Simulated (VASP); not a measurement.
# Be (P6_3/mmc) in VASP: a series of runs

Be is run at these levels: PBE; tasks: relaxation of cell and atoms.

Program: VASP 6.6.1. These are calculated values, not measurements. Logs are shortened: lines on timing, memory, paths and dates and some standing lists are left out, and cuts for length are marked.

**1. The cell of the first run**

Symmetry: P6_3/mmc, No. 194, hexagonal system. The conventional cell has a = 2.180 Å, b = 2.180 Å, c = 3.532 Å, α = 90.00°, β = 90.00°, γ = 120.00°. Be (site symmetry -6m2) has 12 Be at 2.17 to 2.18 Å within 2.9 Å.

**2. Relaxation of cell and atoms, PBE, target pressure 11 GPa, at which the enthalpy is minimised**

File INCAR:

```
SYSTEM = Be
  ALGO = Normal
  EDIFF = 1E-6
  EDIFFG = -0.005
  ENCUT = 600
  GGA = PE
  IBRION = 2
  ISIF = 3
  ISMEAR = -1
  LASPH = .True.
  LCHARG = .False.
  LREAL = .False.
  LWAVE = .False.
  NELM = 80
  NSW = 60
  PREC = Accurate
  PSTRESS = 110.0
  SIGMA = 0.08
```

File KPOINTS:

```
k-points
0
Gamma
  20 20 11
  0 0 0
```

File POSCAR:

```
Be
1.0
    2.1799955494      0.0000000000      0.0000000000
   -1.0899977747      1.8879315259      0.0000000000
    0.0000000000      0.0000000000      3.5315927900
Be
2
Direct
    0.3333333333      0.6666666667      0.2500000000
    0.6666666667      0.3333333333      0.7500000000
```

Potentials or basis: VASP PAW PBE potentials, release 64 (Be).

Launch:

```
$ cat potpaw_PBE.64/Be/POTCAR > POTCAR
$ mpirun -np 1 vasp_std > vasp.out
```

OUTCAR:

```text
SYSTEM = Be
   EDIFF = 1E-6
   EDIFFG = -0.005
   ENCUT = 600
   GGA = PE
   IBRION = 2
   ISIF = 3
   ISMEAR = -1
   LASPH = .True.
   LREAL = .False.
   NELM = 80
   NSW = 60
   PREC = Accurate
   PSTRESS = 110.0

 ion  position               nearest neighbor table
   1  0.333  0.667  0.250-   2 2.17   2 2.17   2 2.17   2 2.17   2 2.17   2 2.17
   2  0.667  0.333  0.750-   1 2.17   1 2.17   1 2.17   1 2.17   1 2.17   1 2.17

  LATTYP: Found a hexagonal cell.
 ALAT       =     2.1799955494
 C/A-ratio  =     1.6200000000

  Lattice vectors:

 A1 = (   2.1799955494,   0.0000000000,   0.0000000000)
 A2 = (  -1.0899977747,   1.8879315259,   0.0000000000)
 A3 = (   0.0000000000,   0.0000000000,   3.5315927900)

Analysis of symmetry for initial positions (statically):
=====================================================================
 Subroutine PRICEL returns:
 Original cell was already a primitive cell.

 Routine SETGRP: Setting up the symmetry group for a
 hexagonal supercell.

 Subroutine GETGRP returns: Found 24 space group operations
 (whereof 12 operations were pure point group operations)
 out of a pool of 24 trial point group operations.

The static configuration has the point symmetry D_3d.
 The point group associated with its full space group is D_6h.

Analysis of symmetry for dynamics (positions and initial velocities):
=====================================================================
 Subroutine PRICEL returns:
 Original cell was already a primitive cell.

 Routine SETGRP: Setting up the symmetry group for a
 hexagonal supercell.

 Subroutine GETGRP returns: Found 24 space group operations
 (whereof 12 operations were pure point group operations)
 out of a pool of 24 trial point group operations.

The dynamic configuration has the point symmetry D_3d.
 The point group associated with its full space group is D_6h.

 Subroutine INISYM returns: Found 24 space group operations
 (whereof 12 operations are pure point group operations),
 and found     1 'primitive' translations

----------------------------------------------------------------------------------------

                                     Primitive cell

  volume of cell :      14.5349

  direct lattice vectors                    reciprocal lattice vectors
     2.179995549  0.000000000  0.000000000     0.458716533  0.264840114  0.000000000
    -1.089997775  1.887931526  0.000000000     0.000000000  0.529680227  0.000000000
     0.000000000  0.000000000  3.531592790     0.000000000  0.000000000  0.283158354
[... 96 lines left out ...]
   NUPDOWN=      -1.0000    fix difference up-down
   EMIN   =  10.00;   EMAX   =-10.00  energy-range for DOS
   EFERMI =   0.00;   METHOD = LEGACY
   ISMEAR =    -1;   SIGMA  =   0.08  broadening in eV -4-tet -1-fermi 0-gaus
   EFERMI_NEDOS =   21; number of points for ismear=-14 and -15
   IALGO  =     38    algorithm
   IMIX   =      4    mixing-type and parameters
     AMIX     =   0.40;   BMIX     =  1.00
     AMIX_MAG =   1.60;   BMIX_MAG =  1.00
  volume/ion in A,a.u.               =       7.27        49.04
  Fermi-wavevector in a.u.,A,eV,Ry     =   1.064855  2.012285 15.427880  1.133917
  Thomas-Fermi vector in A             =   2.200388
   LORBIT       =      0    0 simple, 1 ext, 2 COOP (PROOUT), +10 PAW based schemes
   GGA     = PE    functional components
   LHFCALC =     F    Hartree Fock is set to
   AEXX    =    0.0000 exact exchange contribution
   IVDW    =     0    specifies the selected vdW correction
   LEPSILON=     F    determine dielectric tensor
   LRPA    =     F    only Hartree local field effects (RPA)
 conjugate gradient relaxation of ions
 non-spin polarized calculation
  energy-cutoff  :      600.00
  volume of cell :       14.53
 maximum number of plane-waves:       513
 NGX is ok and might be reduce to    18

--------------------------------------- Ionic step        1  -------------------------------------------

 number of electron       4.0000000 magnetization

 Free energy of the ion-electron system (eV)
  ---------------------------------------------------
  ext. energy  EPLUGINS =         0.00000000
  ---------------------------------------------------
  free energy    TOTEN  =        -7.47892750 eV

  energy without entropy =       -7.47529056  energy(sigma->0) =       -7.47710903

------------------------ aborting loop because EDIFF is reached ----------------------------------------

  FORCE on cell =-STRESS in cart. coord.  units (eV):
  Direction    XX          YY          ZZ          XY          YZ          ZX
  --------------------------------------------------------------------------------------
  -------------------------------------------------------------------------------------
  Total        1.4268661      1.4268661      0.4058268      0.0000000      0.0000000      0.0000000
  in kB      157.2828358    157.2828358     44.7341091      0.0000000      0.0000000      0.0000000
  external PRESSURE =       9.7665935 kB  Pullay stress =     110.0000000 kB
[... 101 lines left out ...]
--------------------------------------- Ionic step        4  -------------------------------------------

 number of electron       4.0000000 magnetization

 Free energy of the ion-electron system (eV)
  ---------------------------------------------------
  ext. energy  EPLUGINS =         0.00000000
  ---------------------------------------------------
  free energy    TOTEN  =        -7.49649215 eV

  energy without entropy =       -7.49368252  energy(sigma->0) =       -7.49508734

 E-fermi :   7.5923     XC(G=0): -10.8600

 val. band max:        7.4485529954   @ k =   0.3000   0.2500   0.0000
 cond. band min:       7.5939756973   @ k =   0.3000   0.2000   0.0000
 fundamental gap:      0.1454227019
 Fermi energy:         7.5923270797

 k-point     1 :       0.0000    0.0000    0.0000
  band No.  band energies     occupation
      1      -4.1060      2.00000
      2       2.9435      2.00000
      3       9.0459      0.00000
      4      24.6615      0.00000
      5      24.6615      0.00000
      6      27.6630      0.00000
[... 199 lines left out ...]
 k-point    24 :       0.2500    0.1000    0.0000
  band No.  band energies     occupation
      1      -1.2160      2.00000
      2       6.7824      1.99992
      3       8.8797      0.00000
      4      14.4570      0.00000
      5      17.6817      0.00000
      6      22.1777      0.00000

 [... further k-points ...]

------------------------ aborting loop because EDIFF is reached ----------------------------------------

  FORCE on cell =-STRESS in cart. coord.  units (eV):
  Direction    XX          YY          ZZ          XY          YZ          ZX
  --------------------------------------------------------------------------------------
  -------------------------------------------------------------------------------------
  Total        1.0049507      1.0049507      1.0044007      0.0000000      0.0000000      0.0000000
  in kB      109.9265185    109.9265185    109.8663542      0.0000000      0.0000000      0.0000000
  external PRESSURE =      -0.0935363 kB  Pullay stress =     110.0000000 kB
[... 21 lines left out ...]
  energy  without entropy=       -7.4936825239  energy(sigma->0) =       -7.49508734

  enthalpy is  TOTEN    =        -6.4908696578 eV   P V=        1.0056224947

 reached required accuracy - stopping structural energy minimisation
```

OSZICAR:

```text
N       E                     dE             d eps       ncg     rms          rms(c)
DAV:   1    -0.142157135247E+01   -0.14216E+01   -0.19335E+03  3210   0.614E+02
DAV:   2    -0.750478439312E+01   -0.60832E+01   -0.57584E+01  4830   0.747E+01
DAV:   3    -0.755836766307E+01   -0.53583E-01   -0.39950E-01  4350   0.538E+00
[... 18 lines left out ...]
DAV:   4    -0.749583582911E+01    0.70085E-08   -0.82239E-09  2010   0.982E-04
   3 F= -.64908672E+01 E0= -.64894636E+01  d E =-.985705E-02
       N       E                     dE             d eps       ncg     rms          rms(c)
DAV:   1    -0.749649241626E+01   -0.65658E-03   -0.11212E-05  3702   0.453E-02    0.139E-03
DAV:   2    -0.749649215249E+01    0.26376E-06   -0.19920E-08  2004   0.188E-03
   4 F= -.64908697E+01 E0= -.64894648E+01  d E =-.244665E-05
```

It took 45 s on 1 thread of Oxide Virtual Turin-like, shared host; peak memory 0.11 GiB.

Results:

* Free energy: -7.4965 eV
* Relaxed volume: 7.32 Å³/atom
* Relaxed cell: a = 2.206 Å, b = 2.206 Å, c = 3.475 Å, α = 90.00°, β = 90.00°, γ = 120.00°
* Space group after relaxing (to 0.1 Å): P6_3/mmc (No. 194)
* Energy change on relaxing (the run minimises the enthalpy): -8.8 meV/atom
* Ionic steps: 4
* Pressure after relaxing: 11.0 GPa
* Band gap on the k mesh: zero (bands 2 and 3 overlap by 1.48 eV)

Step by step:
| step | energy change (eV) | largest force (eV/Å) | pressure (GPa) | volume (Å³) |
| --- | --- | --- | --- | --- |
| 1 | 0.0000 | 0.0000 | 11.98 | 14.53 |
| 2 | -0.0159 | 0.0000 | 11.19 | 14.63 |
| 3 | -0.0169 | 0.0000 | 11.10 | 14.64 |
| 4 | -0.0176 | 0.0000 | 10.99 | 14.65 |

Final structure:
```
Be
1.0
     2.20615    0.00000    0.00000
    -1.10307    1.91058    0.00000
     0.00000    0.00000    3.47499
Be
2
Direct
  0.33333 0.66667 0.25000
  0.66667 0.33333 0.75000
```

Caveat: the cell is relaxed towards a set pressure, so the run minimises the enthalpy, not the energy.

**3. Relaxation of cell and atoms, PBE, target pressure 11 GPa, at which the enthalpy is minimised**

This run uses another cell than the first one, of 7.31 Å³/atom.

File INCAR:

```
ALGO = Normal ; EDIFF = 1E-7
EDIFFG = -0.005 ; ENCUT = 600
GGA = PE ; IBRION = 2
ISIF = 3 ; ISMEAR = -1
LASPH = T ; LCHARG = F
LREAL = F ; LWAVE = F
NELM = 80 ; NSW = 32
PREC = Accurate ; PSTRESS = 110.0
SIGMA = 0.08
```

File KPOINTS:

```
k-points
0
Gamma
  20 20 11
```

File POSCAR:

```
Be
1.0
    2.2051340659      0.0000000000      0.0000000000
   -1.1025670330      1.9097021198      0.0000000000
    0.0000000000      0.0000000000      3.4733208880
Be
2
Direct
    0.3333333333      0.6666666667      0.2500000000
    0.6666666667      0.3333333333      0.7500000000
```

Potentials or basis: VASP PAW PBE potentials, release 64 (Be).

Launch:

```
$ cat potpaw_PBE.64/Be/POTCAR > POTCAR
$ mpirun -np 1 vasp_std > vasp.out
```

Run time: 25 s. Hardware: 1 thread of Oxide Virtual Turin-like, shared host; peak memory 0.1 GiB.

The run converged. Its results:

- Free energy: -7.4965 eV
- Relaxed volume: 7.32 Å³/atom
- Relaxed cell: a = 2.206 Å, b = 2.206 Å, c = 3.475 Å, α = 90.00°, β = 90.00°, γ = 120.00°
- Space group after relaxing (to 0.1 Å): P6_3/mmc (No. 194)
- Energy change on relaxing (the run minimises the enthalpy): -0.7 meV/atom
- Ionic steps: 2
- Pressure after relaxing: 11.0 GPa
- Band gap on the k mesh: zero (bands 2 and 3 overlap by 1.48 eV)

Step by step:
```
step  energy change (eV)  largest force (eV/Å)  pressure (GPa)  volume (Å³)
   1              0.0000                0.0000           11.21        14.63
   2             -0.0014                0.0000           10.99        14.65
```

Final structure:
```
CELL_PARAMETERS angstrom
2.20612 0.00000 0.00000
-1.10306 1.91056 0.00000
0.00000 0.00000 3.47511
ATOMIC_POSITIONS crystal
Be 0.33333 0.66667 0.25000
Be 0.66667 0.33333 0.75000
```

Levels at points of the mesh, in eV from the Fermi level:
| k point | band 1 | band 2 | band 3 | band 4 | band 5 | band 6 |
| --- | --- | --- | --- | --- | --- | --- |
| (0.00, 0.00, 0.00) | -11.70 | -4.65 | 1.45 | 17.07 | 17.07 | 20.07 |
| (0.50, 0.00, 0.00) | -5.22 | -3.13 | 3.90 | 6.85 | 7.36 | 10.05 |

Caveat: the cell is relaxed towards a set pressure, so the run minimises the enthalpy, not the energy.

The gap in the log of VASP goes by the Fermi energy; the results here count the filled bands.